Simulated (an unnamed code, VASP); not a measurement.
## Two plane-wave programs on NiCl

```xyz
2
Lattice="3.0590 0.0000 0.0000 0.0000 3.0590 0.0000 0.0000 0.0000 3.0590" Properties=species:S:1:pos:R:3 pbc="T T T"
Ni    1.5295    1.5295    1.5295
Cl    0.0000    0.0000    0.0000
```

Alike in both runs: functional r2SCAN; k mesh 8 × 8 × 8; no spin polarisation.

The unnamed code relaxed the structure, and its values are those at the end. VASP's run is a single point on that final structure, the one shown.

```csv
,VASP,unnamed code
version,VASP 6.6.1,unnamed code
potentials or method,"VASP PAW PBE potentials, release 64 (Ni, Cl)",PAW plane waves
plane-wave cutoff (eV),660,500
occupations,"fermi-dirac, width 0.1 eV",fermi-dirac
valence electrons in the cell,17,25
```

|  | VASP | unnamed code | unnamed code less VASP |
| --- | --- | --- | --- |
| gap on the k mesh at the Fermi level (eV) | none | none | - |
| pressure (GPa) | 0.0 | 0.0 | -0.01 |

VASP's potentials were made for PBE, not for r2SCAN. A gap of «none» marks a metal or a gap that the smearing closes. VASP's potentials hold 17 valence electrons a cell and the unnamed code's 25, so a difference there can come from the potentials and not from the codes.

How long it took:

- unnamed code: 33 s of wall time on 1 thread of an Arm Neoverse V1, started by `dft run input.yaml --threads 1 --pin off --max-ram 2560MiB --backend cpu --events-out ev --progress --plain --runs-dir out`.

Each run was timed once on a host shared with other jobs, which can slow it. The unnamed code's time covers its whole relaxation, of 8 steps. The unnamed code was a development build.
